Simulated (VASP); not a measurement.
The system is KNbO3.

```xyz
5
Lattice="3.9960 0.0000 0.0000 0.0000 3.9960 0.0000 0.0000 0.0000 4.0630" Properties=species:S:1:pos:R:3 pbc="T T T"
K     0.0000    0.0000    0.0731
Nb    1.9980    1.9980    2.0315
O     1.9980    1.9980    0.1788
O     1.9980    0.0000    2.1940
O     0.0000    1.9980    2.1940
```

Base run:

```yaml
Program: VASP 6.6.1
Functional: RPBE
Potentials_or_basis: VASP PAW PBE potentials, release 64 (K_sv, Nb_sv, O)
Cutoff: 600 eV
k_mesh: 6 × 6 × 6
Occupations: fermi-dirac, width 0.05 eV
Spin: no spin polarisation
```

Its results: band gap on the k mesh 1.60 eV (least direct gap 2.45 eV); pressure 7.1 GPa; largest force 0.131 eV/Å.

Problem. The run is repeated on the same cell with these changes: functional from RPBE to PBEsol. What comes out?

Solution. Band gap on the k mesh 1.51 eV (least direct gap 2.38 eV); pressure -2.3 GPa; largest force 0.186 eV/Å.

PBEsol binds more tightly than RPBE, so the same cell stands under less pressure.

Caveats: the PAW data sets were made with another functional, which shifts forces and pressure a little; the cell stands under pressure (at least some runs).

A k mesh can miss the band edges.

Wall-clock times with 5 atoms in the input: PBEsol single point, 74 s; RPBE single point, 78 s. They ran on one MPI rank of Intel Xeon Platinum 8259CL (Skylake/Cascade Lake). Launch command: `mpirun -np 1 vasp_std > vasp.out`. This isn't a like-for-like benchmark. The hosts were shared with other jobs.
